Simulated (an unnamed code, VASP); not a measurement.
# SnO in VASP and in the unnamed code

INCAR

```
PREC = Accurate
ENCUT = 1340
EDIFF = 1E-6
ISMEAR = -1
SIGMA = 0.05
LREAL = F
LASPH = T
NELM = 120
ALGO = Normal
ISIF = 2
LWAVE = F
LCHARG = F
GGA = B5
ALDAX = 1.0
AGGAX = 1.0
AGGAC = 1.0
ALDAC = 0.0
NBANDS = 28
GGA_COMPAT = F
```

Contents of KPOINTS:

```
regular mesh
0
Gamma
  4 4 3
```

The input POSCAR:

```
SnO
1.0
    3.8136952200      0.0000000000      0.0000000000
    0.0000000000      3.8136952200      0.0000000000
    0.0000000000      0.0000000000      4.8869133000
Sn O
2 2
Direct
    0.5000000000      0.0000000000      0.7646261400
    0.0000000000      0.5000000000      0.2353738600
    0.0000000000      0.0000000000      0.0000000000
    0.5000000000      0.5000000000      0.0000000000
```

input.yaml

```yaml
crystal:
  lattice:
    - [3.81369522, 0.0, 0.0]
    - [0.0, 3.81369522, 0.0]
    - [0.0, 0.0, 4.8869133]
  atoms:
    - { symbol: Sn, position: [0.5, 0.0, 0.76462614] }
    - { symbol: Sn, position: [0.0, 0.5, 0.23537386] }
    - { symbol: O, position: [0.0, 0.0, 0.0] }
    - { symbol: O, position: [0.5, 0.5, 0.0] }
hamiltonian:
  xc: blyp
  pseudopotentials: { kind: paw }
kpoints:
  mp_grid: { grid: [4, 4, 3] }
  band_path:
    path:
      - [[0.0, 0.0, 0.0], [0.0, 0.5, 0.0], [0.5, 0.5, 0.0], [0.0, 0.0, 0.0], [0.0, 0.0, 0.5], [0.0, 0.5, 0.5], [0.5, 0.5, 0.5], [0.0, 0.0, 0.5]]
      - [[0.0, 0.5, 0.0], [0.0, 0.5, 0.5]]
      - [[0.5, 0.5, 0.0], [0.5, 0.5, 0.5]]
    npoints: 14
scf:
  occupations: { method: fermi_dirac, width: 0.05 }
  n_extra_bands: 10
output:
  forces: true
  stress: true
  eigenvalues: true
  fatbands: false
```

Alike in both runs: functional BLYP; k mesh 4 × 4 × 3; occupations fermi-dirac, width 0.05 eV; no spin polarisation.

|  | VASP | unnamed code |
| --- | --- | --- |
| version | VASP 6.6.1 | unnamed code |
| potentials or method | VASP PAW PBE potentials, release 64 (Sn_d, O_h) | unnamed-code PAW |
| plane-wave cutoff (eV) | 1340 | 420 |
| valence electrons in the cell | 40 | 40 |
| task | single point | band structure |

The unnamed code gave:

* gap on the k mesh at the Fermi level (eV): 0.37
* least direct gap on the mesh (eV): 2.24
* pressure (GPa): 8.2
* traceless stress, the component that is largest in VASP (GPa): -1.16
* rms of the force components (eV/Å): 0.223

**Question.** Estimate VASP's values.

**Answer.** gap on the k mesh at the Fermi level (eV): 0.36; least direct gap on the mesh (eV): 2.20; pressure (GPa): 8.4; traceless stress, the component that is largest in VASP (GPa): -1.11; rms of the force components (eV/Å): 0.265.

VASP's potentials were made for PBE, not for BLYP. Atom by atom the forces differ by 0.042 eV/Å (rms over components).

The k mesh is coarse, so the values compare programs but aren't converged.

Cost of the runs:

- unnamed code: 3.8 s of wall time on 2 threads of an Intel Xeon Platinum 8259CL (Skylake/Cascade Lake), started by `dft run input.yaml --threads 2 --pin off --max-ram 5632MiB --backend cpu --events-out ev --progress --plain --runs-dir out`.

Each time is that of a single run on a host shared with other jobs, which can slow it. A run may also have computed things that aren't shown. The unnamed code was a development build. These times show the scale of the cost.
